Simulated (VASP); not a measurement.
Input of a VASP 6.6.1 run:

Contents of INCAR:

```
SYSTEM = InSb
  ALGO = Normal
  EDIFF = 1E-6
  ENCUT = 500
  GGA = PE
  GGA_COMPAT = .FALSE.
  ISIF = 2
  ISMEAR = 0
  LASPH = .TRUE.
  LCHARG = .TRUE.
  LELF = .TRUE.
  LREAL = .FALSE.
  LVHAR = .TRUE.
  LWAVE = .FALSE.
  NBANDS = 26
  NELM = 120
  PREC = Accurate
  SIGMA = 0.01
```

File KPOINTS:

```
k-points
0
G
  6 4 6
  0 0 0
```

Contents of POSCAR:

```
InSb
1.0
    4.5820519421      0.0000000000      0.0000000000
    0.0000000000      6.4800000000      0.0000000000
    0.0000000000      0.0000000000      4.6278724615
In Sb
2 2
Direct
    0.0000000000      0.0000000000      0.0000000000
    0.5000000000      0.5000000000      0.5000000000
    0.5000000000      0.2500000000      0.0000000000
    0.0000000000      0.7500000000      0.5000000000
```

Potentials or basis: VASP PAW PBE potentials, release 64 (In_d, Sb).

Command:

```console
$ cat potpaw_PBE.64/In_d/POTCAR potpaw_PBE.64/Sb/POTCAR > POTCAR
$ mpirun -np 1 vasp_std > vasp.out
```

Q: Estimate the band gap on the k mesh.

A: 0.01 eV.

Q: What does it give for the largest force?

A: 0.084 eV/Å.

Q: Estimate the pressure.

A: 2.6 GPa.

Forces in eV/Å, atoms in the order of the input:
```
In   0.000 -0.084  0.000
In   0.000 -0.084  0.000
Sb   0.000  0.084  0.000
Sb   0.000  0.084  0.000
```

Caveat: semilocal functionals underestimate gaps, and a narrow one can read as zero; spin-orbit coupling is left out, which moves the levels of the heavy elements. A k mesh can miss the band edges.

Run time: the PBE single point behind this (4 atoms in its input) needed 98 s on one MPI rank of Intel Xeon 8481C. The host was shared with other jobs.
